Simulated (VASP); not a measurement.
AgI:

```
CELL_PARAMETERS angstrom
-2.34244 2.34244 3.31693
2.34244 -2.34244 3.31693
2.34244 2.34244 -3.31693
ATOMIC_POSITIONS crystal
Ag 0.25000 0.75000 0.50000
I 0.00000 0.00000 0.00000
```

- Program: VASP 6.6.1
- Task: relaxation of cell and atoms
- Functional: LDA
- Potentials or basis: VASP PAW LDA potentials, release 64 (Ag, I)
- Cutoff: 500 eV
- k mesh: 8 × 8 × 8
- Occupations: fermi-dirac, width 0.02 eV
- Spin: no spin polarisation

At the start: pressure -3.8 GPa; volume 36.40 Å³/atom.

Task: Where does the relaxation end?

Result: Over 4 steps the energy falls by 60.1 meV/atom and the volume is 31.97 Å³/atom (-12.2 %); space group F-43m (No. 216, to 0.1 Å) before and after.

Step by step:
```
step  energy change (eV)  largest force (eV/Å)  pressure (GPa)  volume (Å³)
   1              0.0000                0.0000           -3.78        72.80
   2             -0.1202                0.0000           -0.11        64.11
   3             -0.1203                0.0000           -0.04        63.95
   4             -0.1203                0.0000            0.00        63.94
```

Final structure:
```
Ag I
1.0
    -2.24351    2.24351    3.17603
     2.24351   -2.24351    3.17603
     2.24351    2.24351   -3.17603
Ag I
1 1
Direct
  0.25000 0.75000 0.50000
  0.00000 0.00000 0.00000
```

Timing: a run of the LDA cell relaxation behind this (2 atoms in its input) took 73 s (wall time) on one MPI rank of AMD EPYC 9R45 (Zen 5). Launch command: `mpirun -np 1 vasp_std > vasp.out`. The host was shared with other jobs.
